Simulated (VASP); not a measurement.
Write the native input for VASP 6.6.1 that does the following.

| Item | Value |
| --- | --- |
| Task | single point |
| Functional | PBEsol |
| Potentials or basis | VASP PAW PBE potentials, release 64 (Sr_sv) |
| Cutoff | 500 eV |
| k mesh | 6 × 6 × 6 |
| Occupations | gaussian, width 0.1 eV |
| Spin | no spin polarisation |
| Dipole correction | no |
| Further INCAR settings | ALGO = Normal; EDIFF = 1e-06; NBANDS = 11 |

The structure of Sr lies in POSCAR:

```
Sr
1.0
    3.8007412369      0.0000000000      0.0000000000
    0.0000000000      3.8007412369      0.0000000000
    0.0000000000      0.0000000000      3.8007412369
Sr
1
Direct
    0.0000000000      0.0000000000      0.0000000000
```

This isn't the form of Sr at room conditions, which is fcc.

This cell differs from its parent crystal: Ba replaced by Sr, lengths x 0.944, strained.

These files were run (other wordings do the same):

INCAR

```
PREC = Accurate
ENCUT = 500
EDIFF = 1E-6
ISMEAR = 0
SIGMA = 0.1
LREAL = F
LASPH = T
NELM = 120
ALGO = Normal
ISIF = 2
LWAVE = F
LCHARG = F
GGA = PS
NBANDS = 11
GGA_COMPAT = F
```

KPOINTS

```
Automatic mesh
0
Gamma
  6 6 6
```

Potentials or basis: VASP PAW PBE potentials, release 64 (Sr_sv).

The run is started by

```bash
$ cat potpaw_PBE.64/Sr_sv/POTCAR > POTCAR
$ mpirun -np 1 vasp_std > vasp.out
```

It gave:

```yaml
Pressure: -0.2 GPa
Band_gap_on_the_k_mesh: zero (bands 5 and 6 overlap by 0.72 eV)
```

Caveat: the cell differs from its parent crystal (Ba replaced by Sr, lengths x 0.944, strained); the PAW data sets were made with another functional, which shifts forces and pressure a little.

Wall time 9.5 s on 1 thread of Intel(R) Xeon(R) Processor (Emerald Rapids) (shared host), peak memory 0.15 GiB.
